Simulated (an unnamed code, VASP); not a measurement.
## One calculation of LiF, two programs

File INCAR:

```
SYSTEM = LiF
ALGO = Normal ; EDIFF = 1E-6
ENCUT = 750 ; GGA_COMPAT = .False.
ISIF = 2 ; ISMEAR = -1
LASPH = .True. ; LCHARG = .False.
LREAL = .False. ; LWAVE = .False.
NBANDS = 12 ; NELM = 120
PREC = Accurate ; SIGMA = 0.03
```

File KPOINTS:

```
k-points
0
Gamma
  10 10 10
  0 0 0
```

The input POSCAR:

```
LiF
1.0
    0.0000000000      2.0140000000      2.0341400000
    2.0140000000      0.0000000000      2.0341400000
    2.0140000000      2.0140000000      0.0000000000
Li F
1 1
Direct
    0.0000000000      0.0000000000      0.0000000000
    0.5000000000      0.5000000000      0.5000000000
```

Input for the unnamed code:

```yaml
crystal:
  lattice:
    - [0.0, 2.014, 2.03414]
    - [2.014, 0.0, 2.03414]
    - [2.014, 2.014, 0.0]
  atoms:
    - { symbol: Li, position: [0.0, 0.0, 0.0] }
    - { symbol: F, position: [0.5, 0.5, 0.5] }
kpoints:
  mp_grid: { grid: [10, 10, 10] }
  band_path:
    path:
      - [0.0, 0.0, 0.0]
      - [0.0, 0.5, 0.5]
      - [0.25, 0.75, 0.5]
      - [0.0, 0.5, 0.0]
      - [0.0, 0.0, 0.0]
      - [0.5, 0.5, 0.0]
      - [0.3725370062, 0.6274629938, 0.0]
      - [-0.3725370062, 0.3725370062, 0.0]
      - [0.0, 0.0, 0.0]
    npoints: 5
scf:
  occupations: { method: fermi_dirac, width: 0.03 }
hamiltonian:
  xc: lda
  pseudopotentials: { kind: all_electron, lapw: { basis_error: 0.00025 } }
output:
  forces: true
  stress: true
  eigenvalues: true
```

Change from the starting cell: zz strain of +1 %.

Alike in both runs: task single point; functional LDA; k mesh 10 × 10 × 10; occupations fermi-dirac, width 0.03 eV; no spin polarisation.

```csv
,VASP,unnamed code
version,VASP 6.6.1,unnamed code
potentials or method,"VASP PAW LDA potentials, release 64 (Li_sv, F), cutoff 750 eV","all-electron LAPW, scalar-relativistic"
```

```tsv
	VASP	unnamed code	unnamed code less VASP
gap on the k mesh at the Fermi level (eV)	8.72	8.72	-0.006
pressure (GPa)	-7.5	-6.9	+0.54
traceless stress, the component that is largest in VASP (GPa)	-0.36	-0.36	+0.002
```

LDA's correlation is that of Perdew and Zunger in VASP and of Perdew and Wang (1992) in the unnamed code. The unnamed code ran all-electron here, and VASP with PAW potentials.

Run times:

|  | unnamed code | VASP |
| --- | --- | --- |
| wall time | 8.2 s | not given |
| run on | 1 thread | 1 core |
| processor | Arm Neoverse V2 | Intel Xeon 8259CL |
| launch command | `dft run input.yaml --threads 1 --pin off --max-ram 3072MiB --backend cpu --events-out ev --progress --plain --runs-dir out` | `mpirun -np 1 vasp_std > vasp.out` |

Each time is that of a single run on a host shared with other jobs, which can slow it. A time includes anything else that the run computed. The unnamed code was a development build. These times show the scale of the cost.
